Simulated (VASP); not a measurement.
A run of VASP 6.6.1:

The input INCAR:

```
PREC     = Accurate       # precision mode
ENCUT    = 500            # plane-wave cutoff, eV
EDIFF    = 1E-6           # SCF threshold, eV
ISMEAR   = 0              # smearing method
SIGMA    = 0.1            # smearing width, eV
LREAL    = False          # projectors in reciprocal space
LASPH    = True           # aspherical terms in the spheres
NELM     = 120            # most SCF steps
ALGO     = Normal         # electronic algorithm
ISIF     = 2              # what is computed and relaxed
LWAVE    = False          # write WAVECAR
LCHARG   = False          # write CHGCAR
GGA      = PS             # functional
NBANDS   = 31             # bands
GGA_COMPAT= False
```

File KPOINTS:

```
regular mesh
0
Gamma
  10 8 8
```

The input POSCAR:

```
InPd
1.0
    3.2466286221      0.0000000000      0.0000000000
    0.0000000000      4.5914262293      0.0000000000
    0.0000000000      0.0000000000      4.5914262293
In Pd
2 2
Direct
    0.0000000000      0.0000000000      0.0000000000
    0.0000000000      0.5000000000      0.5000000000
    0.5000000000      0.5000000000      1.0000000000
    0.5000000000      1.0000000000      0.5000000000
```

Potentials or basis: VASP PAW PBE potentials, release 64 (In_d, Pd).

Command:

```bash
$ cat potpaw_PBE.64/In_d/POTCAR potpaw_PBE.64/Pd/POTCAR > POTCAR
$ mpirun -np 1 vasp_std > vasp.out
```

Hardware: 1 thread of Intel Xeon 8481C, on a shared host.

**Question.** How long does it take, and how much memory?

**Answer.** Run time: 3.3 min on 1 thread of Intel Xeon 8481C (shared host), peak memory 0.29 GiB. Counts: scf iterations 12, k points 90.
